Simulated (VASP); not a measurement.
Write the native input for VASP 6.6.1 that does the following.

```yaml
Task: single point
Functional: LDA
Potentials_or_basis: VASP PAW LDA potentials, release 64 (C, H)
Cutoff: 520 eV
k_mesh: 6 × 4 × 1
Occupations: gaussian, width 0.05 eV
Spin: no spin polarisation
Dipole_correction: yes
Further_INCAR_settings: LREAL = Auto; ALGO = Normal; EDIFF = 1e-07; NBANDS = 68
```

The structure of HC12 lies in POSCAR:

```
HC12
1.0
    4.8892663280      0.0000000000      0.0000000000
   -2.4446331640      6.7739291692      0.0000000000
    0.0000000000      0.0000000000     22.7684096771
C H
24 2
Direct
    0.4020794403      0.3041588806      0.1756820110
    0.4020794403      0.8041588805      0.1756820110
    0.9020794403      0.3041588806      0.1756820110
    0.9020794403      0.8041588805      0.1756820110
    0.1630408159      0.3260816317      0.2059829668
    0.1630408159      0.8260816317      0.2059829668
    0.6630408159      0.3260816317      0.2059829668
    0.6630408159      0.8260816317      0.2059829668
    0.1846395683      0.3692791367      0.2666259491
    0.1846395683      0.8692791367      0.2666259491
    0.6846395683      0.3692791367      0.2666259491
    0.6846395683      0.8692791367      0.2666259491
    0.4461625696      0.3923265051      0.2960492075
    0.4461625696      0.8923265051      0.2960492075
    0.9461625696      0.3923265051      0.2960492075
    0.9461625696      0.8923265051      0.2960492075
    0.4715644646      0.4431294558      0.3591099590
    0.4715644646      0.9431294558      0.3591099590
    0.9715644646      0.4431294558      0.3591099590
    0.9715644646      0.9431294558      0.3591099590
    0.2327030006      0.4654044969      0.3851129614
    0.2327030006      0.9654044969      0.3851129614
    0.7327030006      0.4654044969      0.3851129614
    0.7327030006      0.9654044969      0.3851129614
    0.2327030006      0.8102296071      0.4048771876
    0.2327030006      1.1205793867      0.4048771876
```

One way to write it, as run:

INCAR

```
ALGO     = Normal         # electronic algorithm
DIPOL    = 0.5 0.5 0.291
EDIFF    = 1E-7           # SCF threshold, eV
ENCUT    = 520            # plane-wave cutoff, eV
GGA      = CA             # functional
IDIPOL   = 3            
ISIF     = 2              # what is computed and relaxed
ISMEAR   = 0              # smearing method
LASPH    = T              # aspherical terms in the spheres
LCHARG   = T              # write CHGCAR
LDIPOL   = T            
LELF     = T              # ELF
LREAL    = Auto         
LVACPOTAV= T            
LVHAR    = T            
LWAVE    = F              # write WAVECAR
NBANDS   = 68             # bands
NELM     = 100            # most SCF steps
PREC     = Accurate       # precision mode
SIGMA    = 0.05           # smearing width, eV
```

KPOINTS

```
k-points
0
Gamma
  6 4 1
```

Potentials or basis: VASP PAW LDA potentials, release 64 (C, H).

Command:

```bash
$ cat potpaw_LDA.64/C/POTCAR potpaw_LDA.64/H/POTCAR > POTCAR
$ mpirun -np 1 vasp_std > vasp.out
```

It gave:

The largest force is 5.229 eV/Å. The band gap on the k mesh is zero (bands 49 and 50 overlap by 0.02 eV).

It took 49 min on 1 thread of Intel(R) Xeon(R) Platinum 8259CL CPU @ 2.50GHz (Skylake/Cascade Lake) (shared host), peak memory 0.8 GiB.
